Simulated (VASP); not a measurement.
A run of VASP 6.6.1 is set up as follows.

The input INCAR:

```
SYSTEM = WS2
PREC = Accurate ; ENCUT = 520
EDIFF = 1E-6 ; ISMEAR = -1
SIGMA = 0.02 ; LREAL = .False.
LASPH = .True. ; NELM = 150
ALGO = Normal ; ISIF = 2
LWAVE = .False. ; LCHARG = .True.
ISPIN = 2 ; MAGMOM = 2 0 0
LORBIT = 11 ; LMAXMIX = 4
GGA = PE ; LVHAR = .True.
NBANDS = 24 ; KPAR = 4
```

The input KPOINTS:

```
regular mesh
0
Gamma
  16 16 16
  0 0 0
```

File POSCAR:

```
WS2
1.0
    1.5684023653      0.9055175278      6.1219674337
   -1.5684023653      0.9055175278      6.1219674337
    0.0000000000     -1.8110350556      6.1219674337
W S
1 2
Direct
    0.0006596261      0.0006596261      0.0006596261
    0.2479372876      0.2479372876      0.2479372876
    0.4201030862      0.4201030862      0.4201030862
```

Potentials or basis: VASP PAW PBE potentials, release 64 (W_sv, S).

The run is started by

```console
$ cat potpaw_PBE.64/W_sv/POTCAR potpaw_PBE.64/S/POTCAR > POTCAR
$ mpirun -np 4 vasp_std > vasp.out
```

Predict the band gap on the k mesh.

1.00 eV (least direct gap 2.15 eV).

Predict the pressure.

5.3 GPa.

What does it give for the net moment?

0.00 μB per cell.

What does it give for the largest force?

0.004 eV/Å.

Stress tensor (GPa, compression positive):
```
6.02 0.00 0.00
0.00 6.02 0.00
0.00 0.00 3.82
```

Caveat: the cell stands under pressure; spin-orbit coupling is left out, which moves the levels of the heavy elements. A k mesh can miss the band edges.

Cost: the PBE single point behind this (3 atoms in its input) needed 15 min of wall time on 4 MPI ranks of virtual AMD Turin. The host was shared, so the time is rough.
